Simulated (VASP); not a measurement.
# Mg64O65 (a cell with a defect) in VASP: a series of runs

Aim: see how the results for Mg64O65 (a cell with a defect) move with the level of theory and the settings. Levels: PBE, HSE06. Tasks: single point.

Program: VASP 6.6.1. These are calculated values, not measurements. Logs are shortened: lines on timing, memory, paths and dates and some standing lists are left out, and cuts for length are marked.

## 1. The cell of the first run

The cell holds a defect, 129 atoms: a = 12.033 Å, b = 12.033 Å, c = 12.033 Å, α = 60.00°, β = 60.00°, γ = 60.00°.

## 2. Single point, PBE

The input, INCAR:

```
SYSTEM = Mg64O65
PREC = Accurate ; ENCUT = 520
EDIFF = 1E-6 ; ISMEAR = -1
SIGMA = 0.01 ; LREAL = Auto
LASPH = .True. ; NELM = 120
ALGO = Normal ; ISIF = 2
LWAVE = .False. ; LCHARG = .True.
GGA = PE ; LELF = .True.
LVHAR = .True. ; NELECT = 520.0
NBANDS = 329 ; GGA_COMPAT = .False.
ISYM = -1
```

The input, KPOINTS:

```
explicit points
1
Reciprocal
  0.25000000   0.25000000   0.25000000 1
```

The input, POSCAR:

```
Mg64O65
1.0
    0.0000000000      8.5087624600      8.5087624600
    8.5087624600      0.0000000000      8.5087624600
    8.5087624600      8.5087624600      0.0000000000
Mg O
64 65
Direct
    0.0007309700     -0.0001827600     -0.0002721900
    0.0007549800     -0.0002153200      0.2497478600
   -0.0017720100      0.0046202800      0.4982392600
   -0.0018126900      0.0046873900      0.7488851900
    0.0007486000      0.2498163800     -0.0002956800
    0.0006995800      0.2502222400      0.2501824000
[... 121 lines left out ...]
    0.8725528100      0.8764452900      0.8763329700
    0.1875374500      0.6874376700      0.6877327900
```

Potentials or basis: VASP PAW PBE potentials, release 64 (Mg, O).

Command:

```bash
$ cat potpaw_PBE.64/Mg/POTCAR potpaw_PBE.64/O/POTCAR > POTCAR
$ mpirun -np 1 vasp_std > vasp.out
```

OUTCAR:

```text
SYSTEM = Mg64O65
   PREC = Accurate
   ENCUT = 520
   EDIFF = 1E-6
   ISMEAR = -1
   LREAL = Auto
   LASPH = .True.
   NELM = 120
   ISIF = 2
   GGA = PE
   NELECT = 520.0
   ISYM = -1

 ion  position               nearest neighbor table
   1  0.001  1.000  1.000-  80 2.10  68 2.12  77 2.12 116 2.13 125 2.13 113 2.13  29 3.00  20 3.00
                            17 3.00  13 3.00   4 3.00   5 3.01   2 3.01  50 3.01  53 3.01  14 3.02
   2  0.001  1.000  0.250-  78 2.10  77 2.12  65 2.12 114 2.13 126 2.13 113 2.13  30 3.00  18 3.00
                            17 3.00   3 3.00  15 3.00   1 3.01   5 3.01  54 3.01  50 3.01   6 3.02
   3  0.998  0.005  0.498-  79 1.91 114 2.11  78 2.16 127 2.16  66 2.16 115 2.16   7 2.97   6 2.97
                            55 2.97  18 3.00  52 3.00   2 3.00  51 3.00  19 3.02   4 3.02  16 3.05
   4  0.998  0.005  0.749-  79 1.91 116 2.11 128 2.16  80 2.16 115 2.16  67 2.16   7 2.97  56 2.97
                             8 2.97  52 3.00  20 3.00  49 3.00   1 3.00   3 3.02  19 3.02  32 3.05
   5  0.001  0.250  1.000-  72 2.10  68 2.12  65 2.12 117 2.13 120 2.13 113 2.13  21 3.00  24 3.00
                            17 3.00   9 3.00  12 3.00   1 3.01   2 3.01  54 3.01  53 3.01   8 3.02
   6  0.001  0.250  0.250-  69 2.06  66 2.06 118 2.12 114 2.14 117 2.14  65 2.14   9 2.97   3 2.97
                            22 2.99  21 3.00  18 3.00   7 3.00  10 3.00  55 3.01  58 3.02   2 3.02
   7  0.000  0.249  0.500-  66 2.13  67 2.13 115 2.13  70 2.13 118 2.13 119 2.13  19 2.97   4 2.97
                             3 2.97   6 3.00  22 3.00  55 3.00   8 3.00  56 3.00  23 3.00  11 3.02
   8  0.001  0.250  0.749-  67 2.06  71 2.06 119 2.12 120 2.14 116 2.14  68 2.14   4 2.97  12 2.97
                            23 2.99  20 3.00  24 3.00  11 3.00   7 3.00  60 3.01  56 3.01   5 3.02
   9  0.998  0.498  0.005-  76 1.91 117 2.11 124 2.16  72 2.16 121 2.16  69 2.16  10 2.97  58 2.97
                             6 2.97  61 3.00  21 3.00  57 3.00   5 3.00  25 3.02  13 3.02  16 3.05
  10  0.000  0.500  0.249- 121 2.13  69 2.13  73 2.13 122 2.13 118 2.13  70 2.13   9 2.97  13 2.97
                            25 2.97  58 3.00  62 3.00  26 3.00   6 3.00  22 3.00  14 3.00  11 3.02
  11  0.000  0.500  0.500-  71 2.13  74 2.13 123 2.13 122 2.13 119 2.13  70 2.13  27 2.97  12 2.97
                            15 2.97  14 3.00  63 3.00  26 3.00   8 3.00  60 3.00  23 3.00   7 3.02
  12  0.998  0.498  0.749-  75 1.91 120 2.11  72 2.16 124 2.16 123 2.16  71 2.16  11 2.97   8 2.97
                            60 2.97  64 3.00  24 3.00  57 3.00   5 3.00  15 3.02  27 3.02  28 3.05
  13  0.998  0.749  0.005-  76 1.91 125 2.11 128 2.16  80 2.16 121 2.16  73 2.16  10 2.97  62 2.97
                            14 2.97  61 3.00  29 3.00  49 3.00   1 3.00  25 3.02   9 3.02  16 3.05
  14  0.001  0.749  0.250-  73 2.06  74 2.06 122 2.12 126 2.14 125 2.14  77 2.14  13 2.97  15 2.97
                            26 2.99  29 3.00  30 3.00  11 3.00  10 3.00  63 3.01  62 3.02   2 3.02
  15  0.998  0.749  0.498-  75 1.91 126 2.11 127 2.16  78 2.16 123 2.16  74 2.16  11 2.97  14 2.97
                            63 2.97  30 3.00  64 3.00   2 3.00  51 3.00  12 3.02  27 3.02  31 3.05
  16  0.999  0.750  0.750- 129 1.85 128 2.14 124 2.14 127 2.15  76 2.44  79 2.44  75 2.44  61 3.00
                            52 3.00  64 3.00  31 3.02  28 3.02  32 3.02  13 3.05   9 3.05   4 3.05
  17  0.250  0.000  1.000-  65 2.12  77 2.12  68 2.12  93 2.12  84 2.12  96 2.12   2 3.00   1 3.00
                             5 3.00  33 3.01  45 3.01  36 3.01  29 3.02  21 3.02  24 3.02  20 3.02
  18  0.249  0.001  0.251-  66 2.11  78 2.12  94 2.12  65 2.13  81 2.14  93 2.14   6 3.00  22 3.00
                            19 3.00   3 3.00  31 3.00  34 3.00   2 3.00  21 3.01  17 3.02  33 3.02
  19  0.249  0.005  0.498-  79 1.91  82 2.11  94 2.16  95 2.16  66 2.16  67 2.16   7 2.97  22 2.97
                            23 2.97  18 3.00  20 3.00  34 3.00  35 3.00   3 3.02   4 3.02  32 3.05
  20  0.249  0.001  0.749-  67 2.11  95 2.12  80 2.12  83 2.13  68 2.13  96 2.14  23 3.00   8 3.00
                            32 3.00  19 3.00   4 3.00  35 3.00   1 3.00  24 3.01  36 3.02  17 3.02
  21  0.249  0.251  0.001-  69 2.11  72 2.12  88 2.12  65 2.13  81 2.13  84 2.14  22 3.00   6 3.00
                            28 3.00  25 3.00   9 3.00  37 3.00   5 3.00  18 3.01  17 3.02  33 3.02
[... 148 lines left out ...]
 127  0.873  0.876  0.625-  51 2.10  64 2.12  52 2.12  16 2.15  15 2.16   3 2.16
 128  0.873  0.876  0.876-  49 2.10  52 2.12  61 2.12  16 2.14  13 2.16   4 2.16
 129  0.188  0.687  0.688-  32 1.85  28 1.85  16 1.85  31 1.85

IMPORTANT INFORMATION: All symmetrisations will be switched off!
NOSYMM: (Re-)initialisation of all symmetry stuff for point group C_1.

----------------------------------------------------------------------------------------

                                     Primitive cell

  volume of cell :    1232.0524

  direct lattice vectors                    reciprocal lattice vectors
     0.000000000  8.508762460  8.508762460    -0.058762952  0.058762952  0.058762952
     8.508762460  0.000000000  8.508762460     0.058762952 -0.058762952  0.058762952
     8.508762460  8.508762460  0.000000000     0.058762952  0.058762952 -0.058762952

  length of vectors
    12.033207270 12.033207270 12.033207270     0.101780418  0.101780418  0.101780418

  position of ions in fractional coordinates (direct lattice)
     0.000730970  0.999817240  0.999727810
     0.000754980  0.999784680  0.249747860
     0.998227990  0.004620280  0.498239260
     0.998187310  0.004687390  0.748885190
     0.000748600  0.249816380  0.999704320
     0.000699580  0.250222240  0.250182400
[... 121 lines left out ...]
     0.872552810  0.876445290  0.876332970
     0.187537450  0.687437670  0.687732790

  ion indices of the primitive-cell ions
   primitive index   ion index
                 1           1
                 2           2
                 3           3
                 4           4
                 5           5
                 6           6
[... 65 lines left out ...]
                72          72
                73          73
   k-points           NKPTS =      1   k-points in BZ     NKDIM =      1   number of bands    NBANDS=    329
   number of dos      NEDOS =    301   number of ions     NIONS =    129
   total plane-waves  NPLWV = 729000
   dimension x,y,z NGX =    90 NGY =   90 NGZ =   90
   dimension x,y,z NGXF=   180 NGYF=  180 NGZF=  180
   ions per type =              64  65
   NGX,Y,Z   is equivalent  to a cutoff of  12.43, 12.43, 12.43 a.u.
   NGXF,Y,Z  is equivalent  to a cutoff of  24.87, 24.87, 24.87 a.u.
 SYSTEM =  Mg64O65
   PREC   = accura    normal or accurate (medium, high low for compatibility)
   ISTART =      0    job   : 0-new  1-cont  2-samecut
   ICHARG =      2    charge: 1-file 2-atom 10-const
   ISPIN  =      1    spin polarized calculation?
   LNONCOLLINEAR =      F non collinear calculations
   LSORBIT =      F    spin-orbit coupling
   LASPH  =      T    aspherical Exc in radial PAW
   ENCUT  =  520.0 eV  38.22 Ry    6.18 a.u.  22.37 22.37 22.37*2*pi/ulx,y,z
   NELM   =    120;   NELMIN=  2; NELMDL= -5     # of ELM steps
   EDIFF  = 0.1E-05   stopping-criterion for ELM
   LREAL  =      T    real-space projection
   EDIFFG = 0.1E-04   stopping-criterion for IOM
   NSW    =      0    number of steps for IOM
   IBRION =     -1    ionic relax: 0-MD 1-quasi-New 2-CG
   NFREE  =      0    steps in history (QN), initial steepest desc. (CG)
   ISIF   =      2    stress and relaxation
   ISYM   =     -1    0-nonsym 1-usesym 2-fastsym
   POTIM  = 0.5000    time-step for ionic-motion
   TEBEG  =    0.0;   TEEND  =   0.0 temperature during run
   PSTRESS=    0.0 pullay stress
   NELECT =     520.0000    total number of electrons
   NUPDOWN=      -1.0000    fix difference up-down
   EMIN   =  10.00;   EMAX   =-10.00  energy-range for DOS
   EFERMI =   0.00;   METHOD = LEGACY
   ISMEAR =    -1;   SIGMA  =   0.01  broadening in eV -4-tet -1-fermi 0-gaus
   EFERMI_NEDOS =   21; number of points for ismear=-14 and -15
   IALGO  =     38    algorithm
   IMIX   =      4    mixing-type and parameters
     AMIX     =   0.40;   BMIX     =  1.00
     AMIX_MAG =   1.60;   BMIX_MAG =  1.00
  volume/ion in A,a.u.               =       9.55        64.45
  Fermi-wavevector in a.u.,A,eV,Ry     =   1.228003  2.320590 20.517479  1.507992
  Thomas-Fermi vector in A             =   2.362945
   LORBIT       =      0    0 simple, 1 ext, 2 COOP (PROOUT), +10 PAW based schemes
   GGA     = PE    functional components
[... 5 lines left out ...]
 non-spin polarized calculation
  energy-cutoff  :      520.00
  volume of cell :     1232.05
 maximum number of plane-waves:     33196
 NGX is ok and might be reduce to    90

 number of electron     519.9999862 magnetization

 Free energy of the ion-electron system (eV)
  ---------------------------------------------------
  ext. energy  EPLUGINS =         0.00000000
  ---------------------------------------------------
  free energy    TOTEN  =      -751.84917212 eV

  energy without entropy =     -751.84917212  energy(sigma->0) =     -751.84917212

 E-fermi :   5.6296     XC(G=0): -10.9856

 val. band max:        5.3817204510   @ k =   0.2500   0.2500   0.2500
 cond. band min:       7.7171592920   @ k =   0.2500   0.2500   0.2500
 fundamental gap:      2.3354388410
 Fermi energy:         5.6295848428

 k-point     1 :       0.2500    0.2500    0.2500
  band No.  band energies     occupation
      1     -14.1905      2.00000
      2     -13.8915      2.00000
      3     -13.7462      2.00000
      4     -13.7460      2.00000
      5     -13.7367      2.00000
      6     -13.6333      2.00000
[... 264 lines left out ...]
    271      10.2996      0.00000
    272      10.3790      0.00000
 [bands above 272 left out]

------------------------ aborting loop because EDIFF is reached ----------------------------------------

  FORCE on cell =-STRESS in cart. coord.  units (eV):
  Direction    XX          YY          ZZ          XY          YZ          ZX
  --------------------------------------------------------------------------------------
  -------------------------------------------------------------------------------------
  Total       34.2245092     34.0922618     34.1929792     -0.6019724     -0.6144293     -0.6277830
  in kB       44.5060055     44.3340291     44.4650034     -0.7828128     -0.7990121     -0.8163774
  external PRESSURE =      44.4350127 kB  Pullay stress =       0.0000000 kB

 VOLUME and BASIS-vectors are now :
 -----------------------------------------------------------------------------
  energy-cutoff  :      520.00
  volume of cell :     1232.05
      direct lattice vectors                 reciprocal lattice vectors
     0.000000000  8.508762460  8.508762460    -0.058762952  0.058762952  0.058762952
     8.508762460  0.000000000  8.508762460     0.058762952 -0.058762952  0.058762952
     8.508762460  8.508762460  0.000000000     0.058762952  0.058762952 -0.058762952

 POSITION                                       TOTAL-FORCE (eV/Angst)
 -----------------------------------------------------------------------------------
     17.01365      8.51267      8.51343        -0.003174      0.005202      0.005533
     10.63198      2.13147      8.51335        -0.003875      0.000671      0.005066
      4.27871     12.73308      8.53300        -0.000053      0.007591      0.000143
      6.41197     14.86542      8.53322        -0.009718     -0.000094      0.002005
     10.63187      8.51262      2.13200        -0.003642      0.005107     -0.000259
      4.25782      2.13470      2.13503        -0.000821      0.007096      0.006860
[... 121 lines left out ...]
     14.91397     14.88085     14.88181         0.008482      0.000968     -0.000777
     11.70100      7.44747      7.44496        -0.002265     -0.001647     -0.001830
 -----------------------------------------------------------------------------------
    total drift:                               -0.029145     -0.029707     -0.029946

  FREE ENERGIE OF THE ION-ELECTRON SYSTEM (eV)
  ---------------------------------------------------
  free  energy   TOTEN  =      -751.8491721226 eV

  energy  without entropy=     -751.8491721226  energy(sigma->0) =     -751.84917212
```

It took 33 min on 1 thread of Intel Xeon Platinum 8259CL at 2.50GHz (Skylake/Cascade Lake), shared host; peak memory 1.4 GiB.

Results:

* Free energy: -751.8492 eV
* Largest force: 0.016 eV/Å

Forces on the atoms (eV/Å):
```
Mg  -0.003  0.005  0.006
Mg  -0.004  0.001  0.005
Mg   0.000  0.008  0.000
Mg  -0.010  0.000  0.002
Mg  -0.004  0.005  0.000
Mg  -0.001  0.007  0.007
Mg  -0.004  0.005 -0.005
Mg  -0.006  0.001  0.006
Mg  -0.001  0.001  0.007
Mg  -0.004 -0.003  0.005
Mg   0.006  0.007  0.006
Mg  -0.001 -0.001  0.011
Mg  -0.009  0.003  0.000
Mg  -0.008  0.008  0.001
Mg  -0.001  0.009 -0.001
Mg  -0.005  0.007  0.009
Mg   0.000 -0.001 -0.001
Mg   0.003 -0.001  0.000
Mg   0.002  0.000 -0.010
Mg   0.001 -0.003 -0.001
Mg   0.002  0.000  0.000
Mg  -0.001 -0.006 -0.007
Mg   0.006  0.000 -0.008
Mg  -0.001 -0.003 -0.001
Mg   0.001 -0.008  0.000
Mg   0.006 -0.006  0.001
Mg   0.009 -0.001  0.000
Mg   0.011 -0.005  0.010
Mg   0.001  0.001 -0.003
Mg  -0.002 -0.001 -0.001
Mg   0.007  0.004 -0.002
Mg  -0.005 -0.003 -0.006
Mg   0.000  0.001  0.001
Mg  -0.003 -0.002 -0.001
Mg   0.006  0.005 -0.003
Mg  -0.001 -0.003  0.000
Mg  -0.003  0.001 -0.004
Mg  -0.001  0.002  0.002
Mg  -0.001  0.004 -0.004
Mg   0.000 -0.001  0.003
Mg   0.006 -0.002  0.006
Mg   0.001 -0.003  0.005
Mg   0.008  0.000 -0.001
Mg   0.000 -0.008  0.003
Mg  -0.001  0.001  0.000
Mg  -0.002  0.005  0.001
Mg   0.000  0.003 -0.008
Mg  -0.002  0.001  0.000
Mg   0.000 -0.002 -0.004
Mg   0.002 -0.001  0.002
Mg   0.005  0.000 -0.004
Mg  -0.001 -0.001  0.003
Mg   0.003  0.003 -0.001
Mg   0.001  0.000  0.000
Mg   0.007  0.007 -0.001
Mg  -0.006 -0.007 -0.001
Mg   0.006 -0.002  0.000
Mg   0.006  0.001  0.007
Mg   0.005 -0.003 -0.004
Mg   0.002 -0.006  0.007
Mg   0.000  0.003  0.000
Mg  -0.007  0.001 -0.007
Mg   0.000  0.008 -0.007
Mg  -0.002 -0.002 -0.001
O    0.002 -0.002 -0.002
O    0.001 -0.001  0.002
O    0.003  0.005  0.004
O   -0.001 -0.003  0.003
O    0.002  0.000  0.000
O   -0.007  0.003  0.004
O   -0.002  0.001 -0.002
O   -0.005  0.004 -0.012
O    0.004  0.004  0.005
O   -0.001 -0.002 -0.001
O   -0.006 -0.003 -0.008
O   -0.001 -0.003  0.005
O   -0.001  0.001 -0.003
O   -0.005 -0.011  0.003
O   -0.001  0.003 -0.001
O    0.013  0.000  0.000
O    0.002  0.000  0.000
O    0.001 -0.005  0.001
O    0.003 -0.001  0.000
O    0.000 -0.002 -0.001
O    0.001 -0.001 -0.004
O   -0.001  0.002  0.000
O   -0.011  0.005 -0.005
O   -0.001  0.011 -0.002
O    0.002 -0.001 -0.004
O   -0.010 -0.006  0.003
O    0.003 -0.002 -0.003
O   -0.001  0.012 -0.001
O   -0.001 -0.001 -0.002
O   -0.001 -0.001  0.007
O   -0.001  0.000  0.015
O    0.001  0.001  0.001
O    0.001  0.001  0.001
O   -0.001 -0.002  0.006
O   -0.001 -0.002  0.001
O    0.001  0.001  0.002
O   -0.002  0.006 -0.001
O   -0.004  0.000  0.001
O    0.000  0.001  0.001
O   -0.004 -0.001  0.000
O   -0.002  0.000 -0.002
O   -0.001  0.000  0.001
O    0.004  0.003  0.002
O   -0.005 -0.001  0.002
O    0.000  0.001 -0.001
O   -0.003 -0.001  0.000
O   -0.004  0.003  0.000
O   -0.002  0.000  0.000
O    0.006 -0.002 -0.002
O    0.000 -0.005  0.000
O    0.001 -0.001  0.002
O   -0.002 -0.005  0.001
O    0.000 -0.001 -0.006
O   -0.004 -0.004 -0.003
O    0.003  0.003 -0.008
O    0.000  0.001 -0.001
O    0.001  0.002  0.000
O    0.005 -0.009  0.004
O   -0.002 -0.002 -0.002
O    0.004 -0.005 -0.012
O    0.001  0.000 -0.003
O    0.003 -0.002  0.001
O    0.005 -0.010 -0.005
O    0.008  0.001 -0.001
O   -0.002 -0.002 -0.002
```

Caveat: the cell carries a net charge on a neutralising background, which shifts energy and pressure; the cell is charged against a uniform background, so pressure and absolute levels hang on convention.

(Part 1 of 2 ends here.)
